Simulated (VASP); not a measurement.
# SrTiO3 (Pm-3m) in VASP: notebook

Runs on SrTiO3. Level: PBE. Tasks: single point.

Program: VASP 6.6.1. These are calculated values, not measurements. Logs are shortened: lines on timing, memory, paths and dates and some standing lists are left out, and cuts for length are marked.

**1. The cell of the first run**

It takes space group Pm-3m (No. 221, cubic). The conventional cell has a = 3.937 Å, b = 3.937 Å, c = 3.937 Å, α = 90.00°, β = 90.00°, γ = 90.00°. Within 3.7 Å of Sr (site symmetry m-3m) lie 12 O at 2.78 Å and 8 Ti at 3.41 Å. Ti (site symmetry m-3m) has 6 O at 1.97 Å within 2.6 Å. O (site symmetry 4/mmm) has 2 Ti at 1.97 Å within 2.6 Å.

**2. Single point, PBE**

The input, INCAR:

```
SYSTEM = SrTiO3
  PREC = Accurate
  ENCUT = 600
  EDIFF = 1E-6
  ISMEAR = 0
  SIGMA = 0.02
  LREAL = .False.
  LASPH = .True.
  NELM = 120
  ALGO = Normal
  ISIF = 2
  LWAVE = .False.
  LCHARG = .False.
  GGA = PE
  NBANDS = 28
  GGA_COMPAT = .False.
```

The input, KPOINTS:

```
regular mesh
0
Gamma
  8 8 8
  0 0 0
```

The input, POSCAR:

```
SrTiO3
1.0
    3.9365171026      0.0000000000      0.0000000000
    0.0000000000      3.9365171026      0.0000000000
    0.0000000000      0.0000000000      3.9365171026
Sr Ti O
1 1 3
Direct
    0.0000000000      0.0000000000      0.0000000000
    0.5000000000      0.5000000000      0.5000000000
    0.5000000000      0.5000000000      0.0000000000
    0.0000000000      0.5000000000      0.5000000000
    0.5000000000      0.0000000000      0.5000000000
```

Potentials or basis: VASP PAW PBE potentials, release 64 (Sr_sv, Ti_sv, O).

The run is started by

```console
cat potpaw_PBE.64/Sr_sv/POTCAR potpaw_PBE.64/Ti_sv/POTCAR potpaw_PBE.64/O/POTCAR > POTCAR
mpirun -np 1 vasp_std > vasp.out
```

OUTCAR:

```text
SYSTEM = SrTiO3
   PREC = Accurate
   ENCUT = 600
   EDIFF = 1E-6
   ISMEAR = 0
   LREAL = .False.
   LASPH = .True.
   NELM = 120
   ISIF = 2
   GGA = PE

 ion  position               nearest neighbor table
   1  0.000  0.000  0.000-   3 2.78   4 2.78   5 2.78   4 2.78   5 2.78   3 2.78   4 2.78   4 2.78
                             3 2.78   5 2.78   5 2.78   3 2.78   2 3.41   2 3.41   2 3.41   2 3.41
   2  0.500  0.500  0.500-   3 1.97   4 1.97   5 1.97   3 1.97   5 1.97   4 1.97   1 3.41   1 3.41
                             1 3.41   1 3.41   1 3.41   1 3.41   1 3.41   1 3.41
   3  0.500  0.500  0.000-   2 1.97   2 1.97   1 2.78   1 2.78   1 2.78   1 2.78
   4  0.000  0.500  0.500-   2 1.97   2 1.97   1 2.78   1 2.78   1 2.78   1 2.78
   5  0.500  0.000  0.500-   2 1.97   2 1.97   1 2.78   1 2.78   1 2.78   1 2.78

  LATTYP: Found a simple cubic cell.
 ALAT       =     3.9365171026

  Lattice vectors:

 A1 = (   3.9365171026,   0.0000000000,   0.0000000000)
 A2 = (   0.0000000000,   3.9365171026,   0.0000000000)
 A3 = (   0.0000000000,   0.0000000000,   3.9365171026)

Analysis of symmetry for initial positions (statically):
=====================================================================
 Subroutine PRICEL returns:
 Original cell was already a primitive cell.

 Routine SETGRP: Setting up the symmetry group for a
 simple cubic supercell.

 Subroutine GETGRP returns: Found 48 space group operations
 (whereof 48 operations were pure point group operations)
 out of a pool of 48 trial point group operations.

The static configuration has the point symmetry O_h .

Analysis of symmetry for dynamics (positions and initial velocities):
=====================================================================
 Subroutine PRICEL returns:
 Original cell was already a primitive cell.

 Routine SETGRP: Setting up the symmetry group for a
 simple cubic supercell.

 Subroutine GETGRP returns: Found 48 space group operations
 (whereof 48 operations were pure point group operations)
 out of a pool of 48 trial point group operations.

The dynamic configuration has the point symmetry O_h .

 Subroutine INISYM returns: Found 48 space group operations
 (whereof 48 operations are pure point group operations),
 and found     1 'primitive' translations

----------------------------------------------------------------------------------------

                                     Primitive cell

  volume of cell :      61.0009

  direct lattice vectors                    reciprocal lattice vectors
     3.936517103  0.000000000  0.000000000     0.254031667  0.000000000  0.000000000
     0.000000000  3.936517103  0.000000000     0.000000000  0.254031667  0.000000000
     0.000000000  0.000000000  3.936517103     0.000000000  0.000000000  0.254031667

  length of vectors
     3.936517103  3.936517103  3.936517103     0.254031667  0.254031667  0.254031667

  position of ions in fractional coordinates (direct lattice)
     0.000000000  0.000000000  0.000000000
     0.500000000  0.500000000  0.500000000
     0.500000000  0.500000000  0.000000000
     0.000000000  0.500000000  0.500000000
     0.500000000  0.000000000  0.500000000

  ion indices of the primitive-cell ions
   primitive index   ion index
                 1           1
                 2           2
                 3           3
                 4           4
                 5           5

----------------------------------------------------------------------------------------

 KPOINTS: regular mesh

Automatic generation of k-mesh.
 Grid dimensions read from file:
 generate k-points for:    8    8    8

 Generating k-lattice:

  Cartesian coordinates                     Fractional coordinates (reciprocal lattice)
     0.031753958  0.000000000  0.000000000     0.125000000  0.000000000  0.000000000
     0.000000000  0.031753958  0.000000000     0.000000000  0.125000000  0.000000000
     0.000000000  0.000000000  0.031753958     0.000000000  0.000000000  0.125000000

  Length of vectors
     0.031753958  0.031753958  0.031753958

  Shift w.r.t. Gamma in fractional coordinates (k-lattice)
     0.000000000  0.000000000  0.000000000

 Subroutine IBZKPT returns following result:
 ===========================================

 Found     35 irreducible k-points:

 Following reciprocal coordinates:
            Coordinates               Weight
  0.000000  0.000000  0.000000      1.000000
  0.125000  0.000000  0.000000      6.000000
  0.250000  0.000000  0.000000      6.000000
  0.375000  0.000000  0.000000      6.000000
  0.500000  0.000000  0.000000      3.000000
  0.125000  0.125000  0.000000     12.000000
[... 16 lines left out ...]
  0.375000  0.375000  0.125000     24.000000
  0.500000  0.375000  0.125000     24.000000
 [... further k-points ...]
   k-points           NKPTS =     35   k-points in BZ     NKDIM =     35   number of bands    NBANDS=     28
   number of dos      NEDOS =    301   number of ions     NIONS =      5
   total plane-waves  NPLWV =  32768
   dimension x,y,z NGX =    32 NGY =   32 NGZ =   32
   dimension x,y,z NGXF=    64 NGYF=   64 NGZF=   64
   ions per type =               1   1   3
   NGX,Y,Z   is equivalent  to a cutoff of  13.51, 13.51, 13.51 a.u.
   NGXF,Y,Z  is equivalent  to a cutoff of  27.03, 27.03, 27.03 a.u.
 SYSTEM =  SrTiO3
   PREC   = accura    normal or accurate (medium, high low for compatibility)
   ISTART =      0    job   : 0-new  1-cont  2-samecut
   ICHARG =      2    charge: 1-file 2-atom 10-const
   ISPIN  =      1    spin polarized calculation?
   LNONCOLLINEAR =      F non collinear calculations
   LSORBIT =      F    spin-orbit coupling
   LASPH  =      T    aspherical Exc in radial PAW
   ENCUT  =  600.0 eV  44.10 Ry    6.64 a.u.   7.86  7.86  7.86*2*pi/ulx,y,z
   NELM   =    120;   NELMIN=  2; NELMDL= -5     # of ELM steps
   EDIFF  = 0.1E-05   stopping-criterion for ELM
   LREAL  =      F    real-space projection
   EDIFFG = 0.1E-04   stopping-criterion for IOM
   NSW    =      0    number of steps for IOM
   IBRION =     -1    ionic relax: 0-MD 1-quasi-New 2-CG
   NFREE  =      0    steps in history (QN), initial steepest desc. (CG)
   ISIF   =      2    stress and relaxation
   ISYM   =      2    0-nonsym 1-usesym 2-fastsym
   POTIM  = 0.5000    time-step for ionic-motion
   TEBEG  =    0.0;   TEEND  =   0.0 temperature during run
   PSTRESS=    0.0 pullay stress
   NELECT =      40.0000    total number of electrons
   NUPDOWN=      -1.0000    fix difference up-down
   EMIN   =  10.00;   EMAX   =-10.00  energy-range for DOS
   EFERMI =   0.00;   METHOD = LEGACY
   ISMEAR =     0;   SIGMA  =   0.02  broadening in eV -4-tet -1-fermi 0-gaus
   EFERMI_NEDOS =   21; number of points for ismear=-14 and -15
   IALGO  =     38    algorithm
   IMIX   =      4    mixing-type and parameters
     AMIX     =   0.40;   BMIX     =  1.00
     AMIX_MAG =   1.60;   BMIX_MAG =  1.00
  volume/ion in A,a.u.               =      12.20        82.33
  Fermi-wavevector in a.u.,A,eV,Ry     =   1.422272  2.687705 27.522652  2.022858
  Thomas-Fermi vector in A             =   2.542993
   LORBIT       =      0    0 simple, 1 ext, 2 COOP (PROOUT), +10 PAW based schemes
   GGA     = PE    functional components
   LHFCALC =     F    Hartree Fock is set to
   AEXX    =    0.0000 exact exchange contribution
   IVDW    =     0    specifies the selected vdW correction
   LEPSILON=     F    determine dielectric tensor
   LRPA    =     F    only Hartree local field effects (RPA)
 non-spin polarized calculation
 Gauss-broadening in eV      SIGMA  =   0.02
  energy-cutoff  :      600.00
  volume of cell :       61.00
 maximum number of plane-waves:      2064
 NGX is ok and might be reduce to    32
   NGX = 15   NGY = 15   NGZ = 15

 number of electron      39.9999974 magnetization

 Free energy of the ion-electron system (eV)
  ---------------------------------------------------
  ext. energy  EPLUGINS =         0.00000000
  ---------------------------------------------------
  free energy    TOTEN  =       -40.10982979 eV

  energy without entropy =      -40.10982979  energy(sigma->0) =      -40.10982979

 E-fermi :   4.1488     XC(G=0): -11.1438

 val. band max:        3.9679776877   @ k =   0.5000   0.5000   0.5000
 cond. band min:       5.7802096454   @ k =   0.0000   0.0000   0.0000
 fundamental gap:      1.8122319577
 Fermi energy:         4.1488134797

 k-point     1 :       0.0000    0.0000    0.0000
  band No.  band energies     occupation
      1     -52.5942      2.00000
      2     -28.8958      2.00000
      3     -28.8256      2.00000
      4     -28.8256      2.00000
      5     -28.8256      2.00000
      6     -13.3725      2.00000
[... 20 lines left out ...]
     27       9.3460      0.00000
     28       9.9692      0.00000

 k-point     2 :       0.1250    0.0000    0.0000
  band No.  band energies     occupation
      1     -52.5941      2.00000
      2     -28.9126      2.00000
      3     -28.8252      2.00000
      4     -28.8252      2.00000
      5     -28.8150      2.00000
      6     -13.3782      2.00000
[... 20 lines left out ...]
     27       9.6136      0.00000
     28      10.3375      0.00000

 k-point     3 :       0.2500    0.0000    0.0000
  band No.  band energies     occupation
      1     -52.5936      2.00000
      2     -28.9450      2.00000
      3     -28.8243      2.00000
      4     -28.8243      2.00000
      5     -28.7976      2.00000
      6     -13.4377      2.00000
[... 20 lines left out ...]
     27      10.2553      0.00000
     28      11.3473      0.00000

 k-point     4 :       0.3750    0.0000    0.0000
  band No.  band energies     occupation
      1     -52.5931      2.00000
      2     -28.9729      2.00000
      3     -28.8234      2.00000
      4     -28.8234      2.00000
      5     -28.7844      2.00000
      6     -13.5357      2.00000
[... 20 lines left out ...]
     27      10.9513      0.00000
     28      11.9581      0.00000

 k-point     5 :       0.5000    0.0000    0.0000
  band No.  band energies     occupation
      1     -52.5929      2.00000
      2     -28.9839      2.00000
      3     -28.8230      2.00000
      4     -28.8230      2.00000
      5     -28.7795      2.00000
      6     -13.5812      2.00000
[... 20 lines left out ...]
     27      11.2710      0.00000
     28      11.9093      0.00000

 k-point     6 :       0.1250    0.1250    0.0000
  band No.  band energies     occupation
      1     -52.5939      2.00000
      2     -28.9204      2.00000
      3     -28.8346      2.00000
      4     -28.8248      2.00000
      5     -28.8038      2.00000
      6     -13.3674      2.00000
[... 463 lines left out ...]
      5     -28.8013      2.00000
      6     -13.1923      2.00000
[... 20 lines left out ...]
     27      11.7751      0.00000
     28      12.1073      0.00000

 k-point    22 :       0.5000    0.2500    0.1250
  band No.  band energies     occupation
      1     -52.5921      2.00000
      2     -28.9435      2.00000
      3     -28.8547      2.00000
      4     -28.8312      2.00000
      5     -28.8080      2.00000
      6     -13.1932      2.00000
[... 20 lines left out ...]
     27      11.9875      0.00000
     28      12.2470      0.00000

 k-point    23 :       0.3750    0.3750    0.1250
  band No.  band energies     occupation
      1     -52.5918      2.00000
      2     -28.9172      2.00000
      3     -28.8775      2.00000
      4     -28.8322      2.00000
      5     -28.8194      2.00000
      6     -12.9799      2.00000
[... 20 lines left out ...]
     27      12.0356      0.00000
     28      12.4818      0.00000

 k-point    24 :       0.5000    0.3750    0.1250
  band No.  band energies     occupation
      1     -52.5916      2.00000
      2     -28.9113      2.00000
      3     -28.8772      2.00000
      4     -28.8336      2.00000
      5     -28.8303      2.00000
      6     -12.8939      2.00000
[... 20 lines left out ...]
     27      12.0910      0.00000
     28      12.5823      0.00000

 [... further k-points ...]

------------------------ aborting loop because EDIFF is reached ----------------------------------------

  FORCE on cell =-STRESS in cart. coord.  units (eV):
  Direction    XX          YY          ZZ          XY          YZ          ZX
  --------------------------------------------------------------------------------------
  -------------------------------------------------------------------------------------
  Total        0.1581856      0.1581856      0.1581856      0.0000000      0.0000000     -0.0000000
  in kB        4.1547149      4.1547149      4.1547149      0.0000000      0.0000000     -0.0000000
  external PRESSURE =       4.1547149 kB  Pullay stress =       0.0000000 kB

 VOLUME and BASIS-vectors are now :
 -----------------------------------------------------------------------------
  energy-cutoff  :      600.00
  volume of cell :       61.00
      direct lattice vectors                 reciprocal lattice vectors
     3.936517103  0.000000000  0.000000000     0.254031667  0.000000000  0.000000000
     0.000000000  3.936517103  0.000000000     0.000000000  0.254031667  0.000000000
     0.000000000  0.000000000  3.936517103     0.000000000  0.000000000  0.254031667

 POSITION                                       TOTAL-FORCE (eV/Angst)
 -----------------------------------------------------------------------------------
      0.00000      0.00000      0.00000         0.000000      0.000000      0.000000
      1.96826      1.96826      1.96826         0.000000      0.000000      0.000000
      1.96826      1.96826      0.00000         0.000000      0.000000      0.000000
      0.00000      1.96826      1.96826         0.000000      0.000000      0.000000
      1.96826      0.00000      1.96826         0.000000      0.000000      0.000000
 -----------------------------------------------------------------------------------
    total drift:                                0.000000     -0.000000     -0.000000

  FREE ENERGIE OF THE ION-ELECTRON SYSTEM (eV)
  ---------------------------------------------------
  free  energy   TOTEN  =       -40.1098297865 eV

  energy  without entropy=      -40.1098297865  energy(sigma->0) =      -40.10982979
```

It used 85 s of CPU time on 1 thread of Intel Xeon 8481C (shared host).

What came out:

- Free energy: -40.1098 eV
- Pressure: 0.4 GPa
- Band gap on the k mesh: 1.81 eV (least direct gap 2.18 eV)

**3. Single point, PBE**

The input, INCAR:

```
  PREC = Accurate
  ENCUT = 600
  EDIFF = 1E-6
  ISMEAR = 0
  SIGMA = 0.02
  LREAL = F
  LASPH = T
  NELM = 120
  ALGO = Normal
  ISIF = 2
  LWAVE = F
  LCHARG = T
  GGA = PE
  LELF = T
  LVHAR = T
  NBANDS = 28
  GGA_COMPAT = F
```

The input, KPOINTS:

```
regular mesh
0
Gamma
  8 8 8
```

POSCAR is that of step 2.

Potentials or basis: VASP PAW PBE potentials, release 64 (Sr_sv, Ti_sv, O).

The run is started by

```console
cat potpaw_PBE.64/Sr_sv/POTCAR potpaw_PBE.64/Ti_sv/POTCAR potpaw_PBE.64/O/POTCAR > POTCAR
mpirun -np 1 vasp_std > vasp.out
```

It took 2.4 min on 1 thread of Intel Xeon 8481C, shared host; peak memory 0.22 GiB.

Results (log left out):

```yaml
Free_energy: -40.1098 eV
Pressure: 0.4 GPa
Band_gap_on_the_k_mesh: 1.81 eV (least direct gap 2.18 eV)
```

Levels at points of the mesh, in eV from the valence-band top:
| k point | band 18 | band 19 | band 20 | band 21 | band 22 | band 23 |
| --- | --- | --- | --- | --- | --- | --- |
| (0.00, 0.00, 0.00) | -0.37 | -0.37 | -0.37 | 1.81 | 1.81 | 1.81 |
| (0.50, 0.00, 0.00) | -1.91 | -0.73 | -0.73 | 1.97 | 3.66 | 3.66 |
| (0.50, 0.50, 0.00) | -1.54 | -1.54 | -0.09 | 3.66 | 3.66 | 4.11 |
| (0.50, 0.50, 0.50) | 0.00 | 0.00 | 0.00 | 4.31 | 4.31 | 4.31 |
